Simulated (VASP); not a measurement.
Write the native input for VASP 6.6.1 that does the following.

* Task: relaxation of cell and atoms
* Functional: RPBE
* Potentials or basis: VASP PAW PBE potentials, release 64 (Rh_pv)
* Cutoff: 600 eV
* k mesh: 18 × 18 × 18
* Occupations: gaussian, width 0.1 eV
* Spin: no spin polarisation
* Dipole correction: no
* Further INCAR settings: ALGO = Normal; EDIFF = 1e-06; IBRION = 2; EDIFFG = -0.005; NSW = 100; ISIF = 3

The structure of Rh lies in POSCAR:

```
Rh
1.0
    0.0000000000      1.9287464593      1.9287464593
    1.9287464593      0.0000000000      1.9287464593
    1.9287464593      1.9287464593      0.0000000000
Rh
1
Direct
    0.0000000000      0.0000000000      0.0000000000
```

These files were run (other wordings do the same):

INCAR

```
PREC = Accurate ; ENCUT = 600
EDIFF = 1E-6 ; ISMEAR = 0
SIGMA = 0.1 ; LREAL = False
LASPH = True ; NELM = 80
ALGO = Normal ; ISIF = 3
LWAVE = False ; LCHARG = False
GGA = RP ; IBRION = 2
NSW = 100 ; EDIFFG = -0.005
```

KPOINTS

```
regular mesh
0
Gamma
  18 18 18
```

Potentials or basis: VASP PAW PBE potentials, release 64 (Rh_pv).

The run is started by

```console
$ cat potpaw_PBE.64/Rh_pv/POTCAR > POTCAR
$ mpirun -np 1 vasp_std > vasp.out
```

Results of the run:

| Item | Value |
| --- | --- |
| Relaxed volume | 14.30 Å³/atom |
| Relaxed cell | a = 2.725 Å, b = 2.725 Å, c = 2.725 Å, α = 60.00°, β = 60.00°, γ = 60.00° |
| Space group after relaxing (to 0.1 Å) | Fm-3m (No. 225) |
| Energy gained by relaxing | 0.1 meV/atom |
| Ionic steps | 3 |
| Pressure after relaxing | 0.0 GPa |
| Band gap on the k mesh | zero (an odd number of electrons rules out a gap without spin polarisation) |

Caveat: the PAW data sets were made with another functional, which shifts forces and pressure a little.

Wall time 41 s on 1 thread of Intel(R) Xeon(R) 6975P-C (Granite Rapids) (shared host), peak memory 0.17 GiB.
